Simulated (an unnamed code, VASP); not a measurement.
# One calculation of ZnO, two programs

INCAR

```
SYSTEM = ZnO
ALGO = Normal
EDIFF = 1E-6
ENCUT = 520
GGA = CA
ISIF = 2
ISMEAR = 0
LASPH = .TRUE.
LCHARG = .TRUE.
LELF = .TRUE.
LREAL = .FALSE.
LVHAR = .TRUE.
LWAVE = .FALSE.
NBANDS = 26
NELM = 60
PREC = Accurate
SIGMA = 0.01
```

The input KPOINTS:

```
k-points
0
G
  9 9 6
  0 0 0
```

File POSCAR:

```
ZnO
1.0
    3.1873357838      0.0000000000      0.0000000000
   -1.5936678919      2.7603137592      0.0000000000
    0.0000000000      0.0000000000      5.1528329312
Zn O
2 2
Direct
    0.3333333333      0.6666666667      0.0017883233
    0.6666666667      0.3333333333      0.5017883233
    0.3333333333      0.6666666667      0.3802116767
    0.6666666667      0.3333333333      0.8802116767
```

Input for the unnamed code:

```yaml
crystal:
  lattice:
    - [3.1873357838, 0.0, 0.0]
    - [-1.5936678919, 2.7603137592, 0.0]
    - [0.0, 0.0, 5.1528329312]
  atoms:
    - { symbol: Zn, position: [0.3333333333, 0.6666666667, 0.0017883233] }
    - { symbol: Zn, position: [0.6666666667, 0.3333333333, 0.5017883233] }
    - { symbol: O, position: [0.3333333333, 0.6666666667, 0.3802116767] }
    - { symbol: O, position: [0.6666666667, 0.3333333333, 0.8802116767] }
basis:
  ecutwfc: 420
  xc_grid: 2
kpoints:
  mp_grid: { grid: [9, 9, 6] }
hamiltonian:
  xc: lda
  pseudopotentials: { kind: paw, paw: { folder: soft_1 } }
scf:
  occupations: { method: fixed }
output:
  forces: true
  stress: true
  eigenvalues: true
  polarization: {}
```

Change from the starting cell: polar distortion scaled by 1.00.

Alike in both runs: task single point; functional LDA; k mesh 9 × 9 × 6; no spin polarisation.

|  | VASP | unnamed code |
| --- | --- | --- |
| version | VASP 6.6.1 | unnamed code |
| potentials or method | VASP PAW LDA potentials, release 64 (Zn, O), cutoff 520 eV | scalar-relativistic, plane waves, PAW |
| occupations | gaussian, width 0.01 eV | fixed |
| valence electrons in the cell | 36 | 36 |

VASP gave:

* gap on the k mesh at the Fermi level (eV): 0.81
* least direct gap on the mesh (eV): 0.81
* pressure (GPa): 1.1

Task: What did the unnamed code give for the same quantities?

Result: gap on the k mesh at the Fermi level (eV): 0.79; least direct gap on the mesh (eV): 0.79; pressure (GPa): 0.0.

LDA's correlation is that of Perdew and Zunger in VASP and of Perdew and Wang (1992) in the unnamed code.

Time and hardware:

|  | unnamed code | VASP |
| --- | --- | --- |
| wall time | 2.2 s | not given |
| run on | 4 threads | 1 core |
| processor | Intel Xeon 6975P-C (Granite Rapids) | AMD EPYC 7R13 |
| launch command | `dft run input.yaml --threads 4 --pin off --max-ram 10240MiB --backend cpu --events-out ev --progress --plain --runs-dir out` | `mpirun -np 1 vasp_std > vasp.out` |

Each time is that of a single run on a host shared with other jobs, which can slow it. A run may also have computed things that aren't shown. The unnamed code was a development build. These times show the scale of the cost.
